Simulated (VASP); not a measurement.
Wanted: the native input for a VASP 6.6.1 run.

* Task: single point
* Functional: r2SCAN
* Dispersion: rVV10
* Potentials or basis: VASP PAW PBE potentials, release 64 (S, Ti_sv, B, As)
* Cutoff: 460 eV
* k mesh: 12 × 12 × 1
* Occupations: gaussian, width 0.04 eV
* Spin: no spin polarisation
* Dipole correction: yes
* Further INCAR settings: ALGO = Normal; EDIFF = 1e-06; NBANDS = 24

System: TiBAsS2 (an interface model).

```
S Ti B As
1.0
     3.38725    0.00000    0.00000
    -1.69362    2.93344    0.00000
     0.00000    0.00000   21.06000
S Ti B As
2 1 1 1
Direct
  0.33333 0.66667 0.35334
  0.66667 0.33333 0.48798
  0.00000 0.00000 0.42044
  0.33333 0.66667 0.64926
  0.00000 0.00000 0.64880
```

The input as run:

POSCAR

```
TiBAsS2
1.0
    3.3872458982      0.0000000000      0.0000000000
   -1.6936229491      2.9334409967      0.0000000000
    0.0000000000      0.0000000000     21.0600000000
S Ti B As
2 1 1 1
Direct
    0.3333333333      0.6666666667      0.3533447609
    0.6666666667      0.3333333333      0.4879802416
    0.0000000000      0.0000000000      0.4204380575
    0.3333333333      0.6666666667      0.6492616897
    0.0000000000      0.0000000000      0.6488043103
```

INCAR.step1

```
SYSTEM = TiBAsS2
  PREC = Accurate
  ENCUT = 460
  ISMEAR = 0
  SIGMA = 0.04
  LREAL = .False.
  LASPH = .True.
  NELM = 120
  LDIPOL = .True.
  IDIPOL = 3
  DIPOL = 0.5 0.5 0.512
  NBANDS = 24
  GGA = PE
  ALGO = Normal
  EDIFF = 1E-5
  LWAVE = .True.
  LCHARG = .False.
  GGA_COMPAT = .False.
  NELMDL = -8
```

INCAR.step2

```
SYSTEM = TiBAsS2
  PREC = Accurate
  ENCUT = 460
  EDIFF = 1E-6
  ISMEAR = 0
  SIGMA = 0.04
  LREAL = .False.
  LASPH = .True.
  NELM = 120
  ALGO = Normal
  ISIF = 2
  LWAVE = .False.
  LCHARG = .False.
  LDIPOL = .True.
  IDIPOL = 3
  DIPOL = 0.5 0.5 0.512
  METAGGA = R2SCAN
  LMIXTAU = .True.
  LUSE_VDW = .True.
  IVDW_NL = 2
  BPARAM = 11.95
  CPARAM = 0.0093
  NBANDS = 24
  ISTART = 1
  GGA_COMPAT = .False.
```

KPOINTS

```
regular mesh
0
Gamma
  12 12 1
  0 0 0
```

Potentials or basis: VASP PAW PBE potentials, release 64 (S, Ti_sv, B, As).

Launch:

```bash
$ cat potpaw_PBE.64/S/POTCAR potpaw_PBE.64/Ti_sv/POTCAR potpaw_PBE.64/B/POTCAR potpaw_PBE.64/As/POTCAR > POTCAR
$ cp INCAR.step1 INCAR
$ mpirun -np 1 vasp_std > vasp.out
$ cp INCAR.step2 INCAR
$ mpirun -np 1 vasp_std > vasp.out
```

Results of the run:

The largest force is 0.017 eV/Å and the band gap on the k mesh is zero (bands 16 and 17 overlap by 0.03 eV).

Caveat: the PAW data sets were made with another functional, which shifts forces and pressure a little.

It took 18 min on 1 thread of Intel Xeon 8259CL (shared host), peak memory 0.67 GiB.
